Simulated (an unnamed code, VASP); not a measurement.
## One calculation of Si5Mo2, two programs

```
Si Mo
1.0
     4.31799    0.00000    0.00000
    -2.15900    3.73949    0.00000
     0.00000    0.00000    7.08054
Si Mo
5 2
Cartesian
  0.0000 2.4930 4.9641
  0.0000 2.4930 2.1164
  2.1590 1.2465 2.1164
  2.1590 1.2465 4.9641
  0.0000 0.0000 3.5403
  0.0000 0.0000 1.2590
  0.0000 0.0000 5.8216
```

Alike in both runs: functional PBE; k mesh 4 × 4 × 3; occupations gaussian, width 0.2 eV; no spin polarisation.

The unnamed code relaxed the structure, and its values are those at the end. VASP's run is a single point on that final structure, the one shown.

```csv
,VASP,unnamed code
version,VASP 6.6.1,unnamed code
potentials or method,"VASP PAW PBE potentials, release 64 (Si, Mo_sv)","scalar-relativistic, plane waves, PAW"
plane-wave cutoff (eV),500,420
valence electrons in the cell,48,48
```

The unnamed code gave:

```
gap on the k mesh at the Fermi level (eV) : none
pressure (GPa)                            : 0.0
rms of the force components (eV/Å)        : 0.009
```

**Question.** What did VASP give for the same quantities?

**Answer.** gap on the k mesh at the Fermi level (eV): none; pressure (GPa): 0.1; rms of the force components (eV/Å): 0.008.

A gap of «none» marks a metal or a gap that the smearing closes.

The k mesh is coarse, so the values compare programs but aren't converged.

Cost of the runs:

|  | unnamed code | VASP |
| --- | --- | --- |
| wall time | 21 s | not given |
| run on | 1 thread | 1 core |
| processor | Arm Neoverse V2 | Intel Xeon 8481C |
| launch command | `dft run input.yaml --threads 1 --pin off --max-ram 2560MiB --backend cpu --events-out ev --progress --plain --runs-dir out` | `mpirun -np 1 vasp_std > vasp.out` |

Each run was timed once on a host shared with other jobs, which can slow it. The unnamed code's time covers its whole relaxation, of 9 steps. The unnamed code was a development build. These times show the scale of the cost.
